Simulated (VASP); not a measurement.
# W2O (P3m1) in VASP: single point with PBE

Aim: the single point of W2O with PBE.

Everything below comes from runs of VASP 6.6.1. Logs are shortened: lines on timing, memory, paths and dates and some standing lists are left out, and cuts for length are marked.

### 1 The cell of the first run

Symmetry: P3m1, No. 156, trigonal system. The conventional cell has a = 2.820 Å, b = 2.820 Å, c = 13.185 Å, α = 90.00°, β = 90.00°, γ = 120.00°. Within 2.7 Å of W (site symmetry 3m) lie 3 O at 2.05 Å. W (site symmetry 3m) has 12 W at 2.82 to 2.96 Å and 1 O at 3.70 Å within 3.8 Å. Within 2.7 Å of W (site symmetry 3m) lie 3 O at 2.04 Å. W (site symmetry 3m) has 12 W at 2.82 to 2.96 Å within 3.7 Å. O (site symmetry 3m) has 3 W at 2.05 Å within 2.7 Å. O (site symmetry 3m) has 3 W at 2.04 Å within 2.7 Å.

### 2 Single point, PBE

File POSCAR:

```
W2O
1.0
    2.8196784067      0.0000000000      0.0000000000
   -1.4098392033      2.4419131307      0.0000000000
    0.0000000000      0.0000000000     13.1849789678
W O
4 2
Direct
    0.3333333333      0.6666666667      0.6468768418
    0.6666666667      0.3333333333      0.4599800210
    0.6666666667      0.3333333333      0.0893938397
    0.3333333333      0.6666666667      0.2728566660
    0.6666666667      0.3333333333      0.7409467157
    0.0000000000      0.0000000000      0.9965365058
```

File INCAR.step1:

```
PREC = Accurate ; ENCUT = 520
EDIFF = 1E-6 ; ISMEAR = 0
SIGMA = 0.1 ; LREAL = F
LASPH = T ; NELM = 60
ALGO = Normal ; ISIF = 2
LWAVE = F ; LCHARG = T
LMAXMIX = 4 ; GGA = PE
NBANDS = 43
```

File KPOINTS.step1:

```
regular mesh
0
Gamma
  12 12 4
```

File INCAR.step2:

```
PREC = Accurate ; ENCUT = 520
EDIFF = 1E-6 ; ISMEAR = -5
SIGMA = 0.1 ; LREAL = F
LASPH = T ; NELM = 60
ALGO = Normal ; ISIF = 2
LWAVE = F ; LCHARG = F
LMAXMIX = 4 ; GGA = PE
LORBIT = 10 ; NBANDS = 43
NEDOS = 1001 ; ICHARG = 11
```

File KPOINTS.step2:

```
regular mesh
0
Gamma
  18 18 6
```

Potentials or basis: VASP PAW PBE potentials, release 64 (W_sv, O).

On the command line:

```console
$ cat potpaw_PBE.64/W_sv/POTCAR potpaw_PBE.64/O/POTCAR > POTCAR
$ cp INCAR.step1 INCAR
$ cp KPOINTS.step1 KPOINTS
$ mpirun -np 1 vasp_std > vasp.out
$ cp INCAR.step2 INCAR
$ cp KPOINTS.step2 KPOINTS
$ mpirun -np 1 vasp_std > vasp.out
```

OUTCAR:

```text
PREC = Accurate
   ENCUT = 520
   EDIFF = 1E-6
   ISMEAR = -5
   LREAL = F
   LASPH = T
   NELM = 60
   ISIF = 2
   GGA = PE
   LORBIT = 10
   ICHARG = 11

 ion  position               nearest neighbor table
   1  0.333  0.667  0.647-   5 2.05   5 2.05   5 2.05   2 2.95   2 2.95   2 2.95
   2  0.667  0.333  0.460-   1 2.95   1 2.95   1 2.95   4 2.96   4 2.96   4 2.96
   3  0.667  0.333  0.089-   6 2.04   6 2.04   6 2.04   4 2.92   4 2.92   4 2.92
   4  0.333  0.667  0.273-   3 2.92   3 2.92   3 2.92   2 2.96   2 2.96   2 2.96
   5  0.667  0.333  0.741-   1 2.05   1 2.05   1 2.05
   6  0.000  0.000  0.997-   3 2.04   3 2.04   3 2.04

  LATTYP: Found a hexagonal cell.
 ALAT       =     2.8196784067
 C/A-ratio  =     4.6760577151

  Lattice vectors:

 A1 = (   2.8196784067,   0.0000000000,   0.0000000000)
 A2 = (  -1.4098392033,   2.4419131307,   0.0000000000)
 A3 = (   0.0000000000,   0.0000000000,  13.1849789678)

Analysis of symmetry for initial positions (statically):
=====================================================================
 Subroutine PRICEL returns:
 Original cell was already a primitive cell.

 Routine SETGRP: Setting up the symmetry group for a
 hexagonal supercell.

 Subroutine GETGRP returns: Found  6 space group operations
 (whereof  6 operations were pure point group operations)
 out of a pool of 24 trial point group operations.

The static configuration has the point symmetry C_3v.

Analysis of symmetry for dynamics (positions and initial velocities):
=====================================================================
 Subroutine PRICEL returns:
 Original cell was already a primitive cell.

 Routine SETGRP: Setting up the symmetry group for a
 hexagonal supercell.

 Subroutine GETGRP returns: Found  6 space group operations
 (whereof  6 operations were pure point group operations)
 out of a pool of 24 trial point group operations.

The dynamic configuration has the point symmetry C_3v.

 Subroutine INISYM returns: Found  6 space group operations
 (whereof  6 operations are pure point group operations),
 and found     1 'primitive' translations

----------------------------------------------------------------------------------------

                                     Primitive cell

  volume of cell :      90.7840

[... 109 lines left out ...]
   NELECT =      68.0000    total number of electrons
   NUPDOWN=      -1.0000    fix difference up-down
   EMIN   =  10.00;   EMAX   =-10.00  energy-range for DOS
   EFERMI =   0.00;   METHOD = LEGACY
   ISMEAR =    -5;   SIGMA  =   0.10  broadening in eV -4-tet -1-fermi 0-gaus
   EFERMI_NEDOS =   21; number of points for ismear=-14 and -15
   IALGO  =     38    algorithm
   IMIX   =      4    mixing-type and parameters
     AMIX     =   0.40;   BMIX     =  1.00
     AMIX_MAG =   1.60;   BMIX_MAG =  1.00
  volume/ion in A,a.u.               =      15.13       102.11
  Fermi-wavevector in a.u.,A,eV,Ry     =   1.486762  2.809572 30.075143  2.210461
  Thomas-Fermi vector in A             =   2.600007
   LORBIT       =     10    0 simple, 1 ext, 2 COOP (PROOUT), +10 PAW based schemes
   GGA     = PE    functional components
   LHFCALC =     F    Hartree Fock is set to
   AEXX    =    0.0000 exact exchange contribution
   IVDW    =     0    specifies the selected vdW correction
   LEPSILON=     F    determine dielectric tensor
   LRPA    =     F    only Hartree local field effects (RPA)
 non-spin polarized calculation
 Fermi weights with tetrahedron method with Bloechl corrections
  energy-cutoff  :      520.00
  volume of cell :       90.78
 maximum number of plane-waves:      2468
 NGX is ok and might be reduce to    24

 number of electron      68.0000015 magnetization

 Free energy of the ion-electron system (eV)
  ---------------------------------------------------
  ext. energy  EPLUGINS =         0.00000000
  ---------------------------------------------------
  free energy    TOTEN  =       -65.57599462 eV

  energy without entropy =      -65.57599462  energy(sigma->0) =      -65.57599462

 E-fermi :   7.6767     XC(G=0): -11.9833

 val. band max:        7.7405128232   @ k =   0.5000  -0.0000   0.0000
 cond. band min:       7.6535430860   @ k =   0.1111   0.0556   0.5000
 fundamental gap:     -0.0869697372
 Fermi energy:         7.6767165798

 k-point     1 :       0.0000    0.0000    0.0000
  band No.  band energies     occupation
      1     -67.0266      2.00000
      2     -66.7737      2.00000
      3     -66.2751      2.00000
      4     -66.1856      2.00000
      5     -31.3556      2.00000
      6     -31.1087      2.00000
[... 1093 lines left out ...]
     42      12.4646      0.00000
     43      12.7288      0.00000

 [... further k-points ...]

------------------------ aborting loop because EDIFF is reached ----------------------------------------

  FORCE on cell =-STRESS in cart. coord.  units (eV):
  Direction    XX          YY          ZZ          XY          YZ          ZX
  --------------------------------------------------------------------------------------
  -------------------------------------------------------------------------------------
  Total        0.7318202      0.7318202      0.0971095      0.0000000      0.0000000     -0.0000000
  in kB       12.9153376     12.9153376      1.7138119      0.0000000      0.0000000     -0.0000000
  external PRESSURE =       9.1814957 kB  Pullay stress =       0.0000000 kB

 VOLUME and BASIS-vectors are now :
 -----------------------------------------------------------------------------
  energy-cutoff  :      520.00
  volume of cell :       90.78
      direct lattice vectors                 reciprocal lattice vectors
     2.819678407  0.000000000  0.000000000     0.354650373  0.204757489  0.000000000
    -1.409839203  2.441913131  0.000000000     0.000000000  0.409514977  0.000000000
     0.000000000  0.000000000 13.184978968     0.000000000  0.000000000  0.075843883

 POSITION                                       TOTAL-FORCE (eV/Angst)
 -----------------------------------------------------------------------------------
     -0.00000      1.62794      8.52906        -0.000000     -0.000000     -0.148327
      1.40984      0.81397      6.06483         0.000000     -0.000000     -0.030134
      1.40984      0.81397      1.17866        -0.000000      0.000000      0.153473
     -0.00000      1.62794      3.59761        -0.000000      0.000000      0.038015
      1.40984      0.81397      9.76937         0.000000     -0.000000      0.173016
      0.00000      0.00000     13.13931         0.000000     -0.000000     -0.186043
 -----------------------------------------------------------------------------------
    total drift:                               -0.000746      0.000430      0.003294

  FREE ENERGIE OF THE ION-ELECTRON SYSTEM (eV)
  ---------------------------------------------------
  free  energy   TOTEN  =       -65.5759946158 eV

  energy  without entropy=      -65.5759946158  energy(sigma->0) =      -65.57599462

 total charge

# of ion       s       p       d       tot
------------------------------------------
    1        2.355   6.388   3.271  12.015
    2        2.397   6.323   3.233  11.953
    3        2.362   6.397   3.286  12.045
    4        2.401   6.317   3.255  11.974
    5        1.584   3.412   0.000   4.997
    6        1.587   3.413   0.000   5.000
--------------------------------------------------
tot         12.687  32.251  13.045  57.983
```

OUTCAR.step1:

```text
PREC = Accurate
   ENCUT = 520
   EDIFF = 1E-6
   ISMEAR = 0
   LREAL = F
[... 1342 lines left out ...]
      1.40984      0.81397      1.17866         0.000000     -0.000000      0.180732
     -0.00000      1.62794      3.59761         0.000000     -0.000000      0.002585
      1.40984      0.81397      9.76937        -0.000000      0.000000      0.195637
      0.00000      0.00000     13.13931         0.000000     -0.000000     -0.199926
 -----------------------------------------------------------------------------------
    total drift:                               -0.000000      0.000000      0.000250

  FREE ENERGIE OF THE ION-ELECTRON SYSTEM (eV)
  ---------------------------------------------------
  free  energy   TOTEN  =       -65.5808689403 eV

  energy  without entropy=      -65.5688385887  energy(sigma->0) =      -65.57485376
```

Wall time 5.3 min (1 thread of Intel Xeon 6975P-C (Granite Rapids), shared host); peak memory 0.64 GiB.

What came out:

| Item | Value |
| --- | --- |
| Valence electrons inside the program's atomic spheres | W 12.02, 11.95, 12.04, 11.97; O 5.00 |

Caveat: spin-orbit coupling is left out, which moves the levels of the heavy elements.
